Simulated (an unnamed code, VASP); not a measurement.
**Two plane-wave programs on Al6W**

```
Al W
1.0
    -0.04159   -0.02897    3.75635
     5.51674    0.05526   -0.06227
     0.05526    5.54342   -0.04338
Al W
6 1
Direct
  0.07378 0.77304 0.72046
  0.00533 0.24900 0.21401
  0.92736 0.22109 0.78959
  0.96266 0.76519 0.25986
  0.50378 0.47809 0.99641
  0.53336 0.01247 0.49787
  0.49373 0.50113 0.52179
```

Change from the starting cell: cell x1, atoms moved at random (sigma 0.15 Å) and cell strained at random (1.5 %), then relaxed without symmetry.

Alike in both runs: task relaxation of cell and atoms; functional PBE; k mesh 6 × 4 × 4; occupations gaussian, width 0.2 eV; no spin polarisation.

|  | VASP | unnamed code |
| --- | --- | --- |
| version | VASP 6.6.1 | unnamed code |
| potentials or method | VASP PAW PBE potentials, release 64 (Al, W_sv) | scalar-relativistic, plane waves, PAW |
| plane-wave cutoff (eV) | 500 | 420 |
| valence electrons in the cell | 32 | 32 |

The unnamed code gave:

```
gap on the k mesh at the Fermi level, each at its own relaxed structure (eV)  : none
relaxed volume (Å³/atom)                                                      : 16.96
relaxed length of the cell vector where the two differ most in proportion (Å) : 3.762
```

Task: What did VASP give for the same quantities?

Result: gap on the k mesh at the Fermi level, each at its own relaxed structure (eV): none; relaxed volume (Å³/atom): 16.97; relaxed length of the cell vector where the two differ most in proportion (Å): 3.763.

A gap of «none» marks a metal or a gap that the smearing closes.

Neither program's run includes spin-orbit coupling.

Run times:

- unnamed code: 37 s of wall time on 1 thread of an Intel Xeon 6975P-C (Granite Rapids), started by `dft run input.yaml --threads 1 --pin off --max-ram 2560MiB --backend cpu --events-out ev --progress --plain --runs-dir out`.

Each run was timed once on a shared host, so it is rough. The unnamed code's time covers its whole relaxation, of 6 steps. The unnamed code was a development build. These times show the scale of the cost.
